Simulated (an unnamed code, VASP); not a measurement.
# KSi4I3: VASP beside the unnamed code

```
CELL_PARAMETERS angstrom
6.27492 0.00000 0.00000
0.00000 6.27492 0.00000
0.00000 0.00000 6.27492
ATOMIC_POSITIONS crystal
K 0.00000 0.00000 0.00000
Si 0.50000 0.00000 0.00000
Si 0.00000 0.50000 0.00000
Si 0.00000 0.00000 0.50000
Si 0.50000 0.50000 0.50000
I 0.00000 0.50000 0.50000
I 0.50000 0.00000 0.50000
I 0.50000 0.50000 0.00000
```

Alike in both runs: functional PBE; k mesh 6 × 6 × 6; occupations gaussian, width 0.1 eV; no spin polarisation.

The unnamed code relaxed the structure, and its values are those at the end. VASP's run is a single point on that final structure, the one shown.

|  | VASP | unnamed code |
| --- | --- | --- |
| version | VASP 6.6.1 | unnamed code |
| potentials or method | VASP PAW PBE potentials, release 64 (K_sv, Si, I) | scalar-relativistic, plane waves, PAW |
| plane-wave cutoff (eV) | 520 | 420 |
| valence electrons in the cell | 46 | 76 |

```tsv
	VASP	unnamed code	unnamed code less VASP
gap on the k mesh at the Fermi level (eV)	none	none	-
pressure (GPa)	0.0	0.0	0.00
```

A gap of «none» marks a metal or a gap that the smearing closes. VASP's potentials hold 46 valence electrons a cell and the unnamed code's 76, so a difference there can come from the potentials and not from the codes.

Spin-orbit coupling is off throughout.

Time and hardware:

- unnamed code: 62 s of wall time on 1 thread of an Arm Neoverse V2, started by `dft run input.yaml --threads 1 --pin off --max-ram 2048MiB --backend cpu --events-out ev --progress --plain --runs-dir out`.

Each time is that of a single run on a host shared with other jobs, which can slow it. The unnamed code's time covers its whole relaxation, of 3 steps. The unnamed code was a development build. These times show the scale of the cost.
